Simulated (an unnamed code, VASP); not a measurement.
## AlIn2As3 in VASP and in the unnamed code

```xyz
6
Lattice="4.0242 0.0000 0.0000 -2.0121 3.4851 0.0000 0.0000 0.0000 9.8573" Properties=species:S:1:pos:R:3 pbc="T T T"
Al    0.0000    0.0000    0.0000
In    0.0000    2.3234    6.5715
In    2.0121    1.1617    3.2858
As    0.0000    0.0000    7.3930
As    0.0000    2.3234    4.1072
As    2.0121    1.1617    0.8214
```

Alike in both runs: task relaxation of cell and atoms; functional PBE; k mesh 6 × 6 × 2; occupations gaussian, width 0.1 eV; no spin polarisation.

|  | VASP | unnamed code |
| --- | --- | --- |
| version | VASP 6.6.1 | unnamed code |
| potentials or method | VASP PAW PBE potentials, release 64 (Al, In_d, As), cutoff 600 eV | scalar-relativistic, plane waves, PAW |
| valence electrons in the cell | 44 | 74 |

|  | VASP | unnamed code | unnamed code less VASP |
| --- | --- | --- | --- |
| relaxed volume (Å³/atom) | 27.49 | 27.41 | -0.077 |
| relaxed cell length with the largest relative difference (Å) | 4.268 | 4.262 | -0.0062 |

VASP's potentials hold 44 valence electrons a cell and the unnamed code's 74, so a difference there can come from the potentials and not from the codes.

Noted on VASP's run: the volume moved by over 15 %.

Run times:

|  | VASP | unnamed code |
| --- | --- | --- |
| wall time | not given | 56 s |
| run on | 1 core | 1 thread |
| processor | Intel Xeon 6975P-C (Granite Rapids) | Intel Xeon at 2.7 GHz |
| launch command | `mpirun -np 1 vasp_std > vasp.out` | `dft run input.yaml --threads 1 --pin off --max-ram 2560MiB --backend cpu --events-out ev --progress --plain --runs-dir out` |

Each run was timed once on a shared host, so it is rough. The unnamed code's time covers its whole relaxation, of 5 steps. The unnamed code was a development build. These times show the scale of the cost.
